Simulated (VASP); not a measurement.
# Ga2Si (P6/mmm) in VASP: further runs, part 2 of 2

VASP 6.6.1. The steps go on from the part before.

## Step 3: Relaxation of cell and atoms, PBE

The input, INCAR:

```
SYSTEM = Ga2Si
ALGO = Fast ; EDIFF = 1E-7
EDIFFG = -0.01 ; ENCUT = 600
GGA = PE ; IBRION = 2
ISIF = 3 ; ISMEAR = 0
LASPH = .TRUE. ; LCHARG = .FALSE.
LREAL = .FALSE. ; LWAVE = .FALSE.
NELM = 60 ; NSW = 100
PREC = Accurate ; SIGMA = 0.1
```

The input, KPOINTS:

```
k-points
0
G
  12 12 18
  0 0 0
```

The input, POSCAR:

```
Ga2Si
1.0
    4.8142090390      0.0000000000      0.0000000000
   -2.4071045195      4.1692273269      0.0000000000
    0.0000000000      0.0000000000      2.6601350183
Ga Si
2 1
Direct
    0.3333333333      0.6666666667      0.5000000000
    0.6666666667      0.3333333333      0.5000000000
    0.0000000000      0.0000000000      0.0000000000
```

Potentials or basis: VASP PAW PBE potentials, release 64 (Ga_d, Si).

On the command line:

```
$ cat potpaw_PBE.64/Ga_d/POTCAR potpaw_PBE.64/Si/POTCAR > POTCAR
$ mpirun -np 1 vasp_std > vasp.out
```

OUTCAR:

```text
SYSTEM = Ga2Si
   EDIFF = 1E-7
   EDIFFG = -0.01
   ENCUT = 600
   GGA = PE
   IBRION = 2
   ISIF = 3
   ISMEAR = 0
   LASPH = .TRUE.
   LREAL = .FALSE.
   NELM = 60
   NSW = 100
   PREC = Accurate

 ion  position               nearest neighbor table
   1  0.333  0.667  0.500-   2 2.78   2 2.78   2 2.78
   2  0.667  0.333  0.500-   1 2.78   1 2.78   1 2.78
   3  0.000  0.000  0.000-

  LATTYP: Found a hexagonal cell.
 ALAT       =     4.8142090390
 C/A-ratio  =     0.5525591009

  Lattice vectors:

 A1 = (   4.8142090390,   0.0000000000,   0.0000000000)
 A2 = (  -2.4071045195,   4.1692273269,   0.0000000000)
 A3 = (   0.0000000000,   0.0000000000,   2.6601350183)

Analysis of symmetry for initial positions (statically):
=====================================================================
 Subroutine PRICEL returns:
 Original cell was already a primitive cell.

 Routine SETGRP: Setting up the symmetry group for a
 hexagonal supercell.

 Subroutine GETGRP returns: Found 24 space group operations
 (whereof 24 operations were pure point group operations)
 out of a pool of 24 trial point group operations.

The static configuration has the point symmetry D_6h.

Analysis of symmetry for dynamics (positions and initial velocities):
=====================================================================
 Subroutine PRICEL returns:
 Original cell was already a primitive cell.

 Routine SETGRP: Setting up the symmetry group for a
 hexagonal supercell.

 Subroutine GETGRP returns: Found 24 space group operations
 (whereof 24 operations were pure point group operations)
 out of a pool of 24 trial point group operations.

The dynamic configuration has the point symmetry D_6h.

 Subroutine INISYM returns: Found 24 space group operations
 (whereof 24 operations are pure point group operations),
 and found     1 'primitive' translations

----------------------------------------------------------------------------------------

                                     Primitive cell

  volume of cell :      53.3930

  direct lattice vectors                    reciprocal lattice vectors
     4.814209039  0.000000000  0.000000000     0.207718442  0.119926298  0.000000000
    -2.407104519  4.169227327  0.000000000     0.000000000  0.239852597  0.000000000
     0.000000000  0.000000000  2.660135018     0.000000000  0.000000000  0.375920768

  length of vectors
     4.814209039  4.814209039  2.660135018     0.239852597  0.239852597  0.375920768

  position of ions in fractional coordinates (direct lattice)
     0.333333333  0.666666667  0.500000000
     0.666666667  0.333333333  0.500000000
     0.000000000  0.000000000  0.000000000

  ion indices of the primitive-cell ions
   primitive index   ion index
                 1           1
                 2           2
                 3           3

----------------------------------------------------------------------------------------

 KPOINTS: k-points
[... 29 lines left out ...]
  0.333333  0.000000  0.000000      6.000000
  0.416667  0.000000  0.000000      6.000000
[... 16 lines left out ...]
  0.250000  0.000000  0.055556     12.000000
  0.333333  0.000000  0.055556     12.000000
 [... further k-points ...]
   k-points           NKPTS =    190   k-points in BZ     NKDIM =    190   number of bands    NBANDS=     19
   number of dos      NEDOS =    301   number of ions     NIONS =      3
   total plane-waves  NPLWV =  38400
   dimension x,y,z NGX =    40 NGY =   40 NGZ =   24
   dimension x,y,z NGXF=    80 NGYF=   80 NGZF=   48
   ions per type =               2   1
   NGX,Y,Z   is equivalent  to a cutoff of  13.81, 13.81, 15.00 a.u.
   NGXF,Y,Z  is equivalent  to a cutoff of  27.63, 27.63, 30.00 a.u.
 SYSTEM =  Ga2Si
   PREC   = accura    normal or accurate (medium, high low for compatibility)
   ISTART =      0    job   : 0-new  1-cont  2-samecut
   ICHARG =      2    charge: 1-file 2-atom 10-const
   ISPIN  =      1    spin polarized calculation?
   LNONCOLLINEAR =      F non collinear calculations
   LSORBIT =      F    spin-orbit coupling
   LASPH  =      T    aspherical Exc in radial PAW
   ENCUT  =  600.0 eV  44.10 Ry    6.64 a.u.   9.62  9.62  5.31*2*pi/ulx,y,z
   NELM   =     60;   NELMIN=  2; NELMDL= -5     # of ELM steps
   EDIFF  = 0.1E-06   stopping-criterion for ELM
   LREAL  =      F    real-space projection
   EDIFFG = -.1E-01   stopping-criterion for IOM
   NSW    =    100    number of steps for IOM
   IBRION =      2    ionic relax: 0-MD 1-quasi-New 2-CG
   NFREE  =      1    steps in history (QN), initial steepest desc. (CG)
   ISIF   =      3    stress and relaxation
   ISYM   =      2    0-nonsym 1-usesym 2-fastsym
   POTIM  = 0.5000    time-step for ionic-motion
   TEBEG  =    0.0;   TEEND  =   0.0 temperature during run
   PSTRESS=    0.0 pullay stress
   NELECT =      30.0000    total number of electrons
   NUPDOWN=      -1.0000    fix difference up-down
   EMIN   =  10.00;   EMAX   =-10.00  energy-range for DOS
   EFERMI =   0.00;   METHOD = LEGACY
   ISMEAR =     0;   SIGMA  =   0.10  broadening in eV -4-tet -1-fermi 0-gaus
   EFERMI_NEDOS =   21; number of points for ismear=-14 and -15
   IALGO  =     68    algorithm
   IMIX   =      4    mixing-type and parameters
     AMIX     =   0.40;   BMIX     =  1.00
     AMIX_MAG =   1.60;   BMIX_MAG =  1.00
  volume/ion in A,a.u.               =      17.80       120.10
  Fermi-wavevector in a.u.,A,eV,Ry     =   1.350892  2.552815 24.829384  1.824908
  Thomas-Fermi vector in A             =   2.478359
   LORBIT       =      0    0 simple, 1 ext, 2 COOP (PROOUT), +10 PAW based schemes
   GGA     = PE    functional components
   LHFCALC =     F    Hartree Fock is set to
   AEXX    =    0.0000 exact exchange contribution
   IVDW    =     0    specifies the selected vdW correction
   LEPSILON=     F    determine dielectric tensor
   LRPA    =     F    only Hartree local field effects (RPA)
 conjugate gradient relaxation of ions
 non-spin polarized calculation
 RMM-DIIS sequential band-by-band and
 Gauss-broadening in eV      SIGMA  =   0.10
  energy-cutoff  :      600.00
  volume of cell :       53.39
 maximum number of plane-waves:      1822
 NGX is ok and might be reduce to    40

--------------------------------------- Ionic step        1  -------------------------------------------

 number of electron      30.0000002 magnetization

 Free energy of the ion-electron system (eV)
  ---------------------------------------------------
  ext. energy  EPLUGINS =         0.00000000
  ---------------------------------------------------
  free energy    TOTEN  =       -10.33633433 eV

  energy without entropy =      -10.33048518  energy(sigma->0) =      -10.33340976

------------------------ aborting loop because EDIFF is reached ----------------------------------------

  FORCE on cell =-STRESS in cart. coord.  units (eV):
  Direction    XX          YY          ZZ          XY          YZ          ZX
  --------------------------------------------------------------------------------------
  -------------------------------------------------------------------------------------
  Total        0.0343231      0.0343231      0.2618726      0.0000000     -0.0000000      0.0000000
  in kB        1.0299417      1.0299417      7.8580793      0.0000000     -0.0000000      0.0000000
  external PRESSURE =       3.3059876 kB  Pullay stress =       0.0000000 kB
[... 172 lines left out ...]
--------------------------------------- Ionic step        6  -------------------------------------------

 number of electron      30.0000008 magnetization

 Free energy of the ion-electron system (eV)
  ---------------------------------------------------
  ext. energy  EPLUGINS =         0.00000000
  ---------------------------------------------------
  free energy    TOTEN  =       -10.33743950 eV

  energy without entropy =      -10.33101998  energy(sigma->0) =      -10.33422974

 E-fermi :   6.5773     XC(G=0): -10.9794

 val. band max:        6.5764412359   @ k =   0.3333   0.0000   0.0000
 cond. band min:       6.5823239117   @ k =   0.3333   0.0833   0.4444
 fundamental gap:      0.0058826758
 Fermi energy:         6.5772784604

 k-point     1 :       0.0000    0.0000    0.0000
  band No.  band energies     occupation
      1      -8.6231      2.00000
      2      -8.5048      2.00000
      3      -8.3757      2.00000
      4      -8.3757      2.00000
      5      -8.3037      2.00000
      6      -8.3037      2.00000
[... 505 lines left out ...]
      6      -8.2391      2.00000
[... 11 lines left out ...]
     18      12.1443      0.00000
     19      13.2825      0.00000

 [... further k-points ...]

------------------------ aborting loop because EDIFF is reached ----------------------------------------

  FORCE on cell =-STRESS in cart. coord.  units (eV):
  Direction    XX          YY          ZZ          XY          YZ          ZX
  --------------------------------------------------------------------------------------
  -------------------------------------------------------------------------------------
  Total       -0.0150769     -0.0150769     -0.0004204      0.0000000     -0.0000000      0.0000000
  in kB       -0.4508823     -0.4508823     -0.0125712      0.0000000     -0.0000000      0.0000000
  external PRESSURE =      -0.3047786 kB  Pullay stress =       0.0000000 kB
[... 18 lines left out ...]
  FREE ENERGIE OF THE ION-ELECTRON SYSTEM (eV)
  ---------------------------------------------------
  free  energy   TOTEN  =       -10.3374395049 eV

  energy  without entropy=      -10.3310199802  energy(sigma->0) =      -10.33422974

 reached required accuracy - stopping structural energy minimisation
```

Run time: 14 min. Hardware: 1 thread of Intel Xeon Platinum 8488C (Sapphire Rapids), shared host; peak memory 0.36 GiB.

What came out:

```yaml
Free_energy: -10.3374 eV
Relaxed_volume: 17.86 Å³/atom
Relaxed_cell: a = 4.801 Å, b = 4.801 Å, c = 2.684 Å, α = 90.00°, β = 90.00°, γ = 120.00°
Space_group_after_relaxing_to_0.1_Å: P6/mmm (No. 191)
Energy_gained_by_relaxing: 0.4 meV/atom
Ionic_steps: 6
Pressure_after_relaxing: 0.0 GPa
Band_gap_on_the_k_mesh: zero (bands 15 and 16 overlap by 5.54 eV)
```

The path:
```tsv
step	energy change (eV)	largest force (eV/Å)	pressure (GPa)	volume (Å³)
1	0.0000	0.0000	0.33	53.39
2	-0.0007	0.0000	-0.03	53.68
3	-0.0006	0.0000	-0.25	53.85
4	-0.0007	0.0000	-0.15	53.76
5	-0.0009	0.0000	-0.11	53.69
6	-0.0011	0.0000	-0.03	53.57
```

Final structure:
```cif
data_structure
_symmetry_space_group_name_H-M 'P 1'
_symmetry_Int_Tables_number 1
_cell_length_a 4.8007
_cell_length_b 4.8007
_cell_length_c 2.6842
_cell_angle_alpha 90.000
_cell_angle_beta 90.000
_cell_angle_gamma 120.000
_cell_volume 53.57
loop_
_atom_site_label
_atom_site_type_symbol
_atom_site_fract_x
_atom_site_fract_y
_atom_site_fract_z
_atom_site_occupancy
Ga1 Ga 0.33333 0.66667 0.50000 1
Ga2 Ga 0.66667 0.33333 0.50000 1
Si1 Si 0.00000 0.00000 0.00000 1
```

## Step 4: Single point, PBE

The input, INCAR:

```
  PREC = Accurate
  ENCUT = 500
  EDIFF = 1E-6
  ISMEAR = 0
  SIGMA = 0.1
  LREAL = False
  LASPH = True
  NELM = 120
  ALGO = Normal
  ISIF = 2
  LWAVE = False
  LCHARG = False
  GGA = PE
  NBANDS = 22
  GGA_COMPAT = False
```

The input, KPOINTS:

```
regular mesh
0
Gamma
  6 6 6
```

POSCAR is that of step 3.

On the command line:

```
$ cat potpaw_PBE.64/Ga_d/POTCAR potpaw_PBE.64/Si/POTCAR > POTCAR
$ mpirun -np 1 vasp_std > vasp.out
```

It took 32 s on 1 thread of Intel Xeon 8481C, shared host; peak memory 0.18 GiB.

Results (log left out):

| Quantity | Value |
| --- | --- |
| Free energy | -10.3521 eV |
| Pressure | 0.1 GPa |
| Band gap on the k mesh | zero (bands 15 and 16 overlap by 5.50 eV) |

Levels at points of the mesh, in eV from the Fermi level:
```tsv
k point	band 12	band 13	band 14	band 15	band 16	band 17	band 18	band 19
(0.00, 0.00, 0.00)	-5.09	-3.58	-2.75	-2.75	-2.13	-2.13	7.45	9.82
(0.50, 0.00, 0.00)	-9.37	-5.80	-4.73	2.17	2.74	3.69	4.03	6.30
(0.00, 0.00, 0.50)	-6.48	-0.35	0.27	1.12	1.50	1.50	2.00	2.00
(0.50, 0.00, 0.50)	-4.86	-4.29	-3.63	-0.75	-0.57	0.12	0.87	5.45
```

Caveat: the k points lie up to 0.39 Å⁻¹ apart, too coarse for converged energies and pressures of a metal.

## Step 5: Relaxation of cell and atoms, PBE

This run uses another cell than the first one, of 18.10 Å³/atom.

The input, INCAR:

```
PREC = Accurate
ENCUT = 500
EDIFF = 1E-7
ISMEAR = 0
SIGMA = 0.1
LREAL = False
LASPH = True
NELM = 120
ALGO = Normal
ISIF = 3
LWAVE = False
LCHARG = False
GGA = PE
IBRION = 2
NSW = 90
EDIFFG = -0.04
GGA_COMPAT = False
NELMIN = 4
```

The input, KPOINTS:

```
Automatic mesh
0
Gamma
  6 6 6
```

The input, POSCAR:

```
Ga2Si
1.0
    4.5499721231      0.0000000000      0.0000000000
   -2.2749860615      3.9403914451      0.0000000000
    0.0000000000      0.0000000000      3.0283819885
Ga Si
2 1
Direct
    0.3333333333      0.6666666667      0.5000000000
    0.6666666667      0.3333333333      0.5000000000
    0.0000000000      0.0000000000      0.0000000000
```

On the command line:

```
$ cat potpaw_PBE.64/Ga_d/POTCAR potpaw_PBE.64/Si/POTCAR > POTCAR
$ mpirun -np 1 vasp_std > vasp.out
```

It took 3.2 min on 1 thread of Intel Xeon 8481C, shared host; peak memory 0.2 GiB.

The run converged. Its results:

- Free energy: -10.3513 eV
- Relaxed volume: 17.83 Å³/atom
- Relaxed cell: a = 4.817 Å, b = 4.817 Å, c = 2.662 Å, α = 90.00°, β = 90.00°, γ = 120.00°
- Space group after relaxing (to 0.1 Å): P6/mmm (No. 191)
- Energy gained by relaxing: 52.7 meV/atom
- Ionic steps: 14
- Pressure after relaxing: 0.0 GPa
- Band gap on the k mesh: zero (bands 15 and 16 overlap by 5.49 eV)

Step by step:
| step | energy change (eV) | largest force (eV/Å) | pressure (GPa) | volume (Å³) |
| --- | --- | --- | --- | --- |
| 1 | 0.0000 | 0.0000 | 0.36 | 54.29 |
| 2 | -0.0894 | 0.0000 | -0.89 | 54.56 |
| 3 | -0.1169 | 0.0000 | -1.60 | 54.77 |
| 4 | -0.1187 | 0.0000 | -1.67 | 54.78 |
| 5 | -0.1270 | 0.0000 | -1.79 | 54.79 |
| 6 | -0.1420 | 0.0000 | -1.64 | 54.81 |
| 7 | -0.1468 | 0.0000 | -1.55 | 54.81 |
| 8 | -0.1506 | 0.0000 | -1.23 | 54.79 |
| 9 | -0.1516 | 0.0000 | -1.44 | 54.80 |
| 10 | -0.1521 | 0.0000 | -1.36 | 54.80 |
| 11 | -0.1508 | 0.0000 | 0.93 | 53.01 |
| 12 | -0.1558 | 0.0000 | -0.33 | 53.96 |
| 13 | -0.1575 | 0.0000 | 0.16 | 53.27 |
| 14 | -0.1580 | 0.0000 | -0.04 | 53.49 |

Final structure:
```
CELL_PARAMETERS angstrom
4.81703 0.00000 0.00000
-2.40852 4.17167 0.00000
0.00000 0.00000 2.66191
ATOMIC_POSITIONS crystal
Ga 0.33333 0.66667 0.50000
Ga 0.66667 0.33333 0.50000
Si 0.00000 0.00000 0.00000
```

Levels at points of the mesh, in eV from the Fermi level:
| k point | band 13 | band 14 | band 15 | band 16 | band 17 | band 18 |
| --- | --- | --- | --- | --- | --- | --- |
| (0.00, 0.00, 0.00) | -3.59 | -2.75 | -2.75 | -2.13 | -2.13 | 7.44 |
| (0.50, 0.00, 0.00) | -5.79 | -4.72 | 2.17 | 2.73 | 3.69 | 4.03 |
| (0.00, 0.00, 0.50) | -0.36 | 0.26 | 1.12 | 1.49 | 1.49 | 1.99 |
| (0.50, 0.00, 0.50) | -4.29 | -3.62 | -0.75 | -0.57 | 0.13 | 0.87 |

## Step 6: Summary

```tsv
task	cell	k mesh	cutoff (eV)	gap on the mesh (eV)	pressure (GPa)	relaxed volume (Å³/atom)
single point	a = 4.796, b = 4.796, c = 2.685 Å, angles 90.0, 90.0, 120.0°, 3 atoms	12 × 12 × 18	520	none	0.1	-
relaxation of cell and atoms	relaxed from a = 4.814, b = 4.814, c = 2.660 Å, angles 90.0, 90.0, 120.0°, 3 atoms	12 × 12 × 18	600	none	0.0	17.86
single point	a = 4.814, b = 4.814, c = 2.660 Å, angles 90.0, 90.0, 120.0°, 3 atoms	6 × 6 × 6	500	none	0.1	-
relaxation of cell and atoms	relaxed from a = 4.550, b = 4.550, c = 3.028 Å, angles 90.0, 90.0, 120.0°, 3 atoms	6 × 6 × 6	500	none	0.0	17.83
```

Alike in all rows: level PBE; potentials or basis VASP PAW PBE potentials, release 64 (Ga_d, Si); no spin polarisation; smearing gaussian 0.1 eV.

Caveats: some runs use coarse meshes.

Absolute energies hang on the potentials; compare differences alone.

The gap in the log of VASP goes by the Fermi energy; the results here count the filled bands.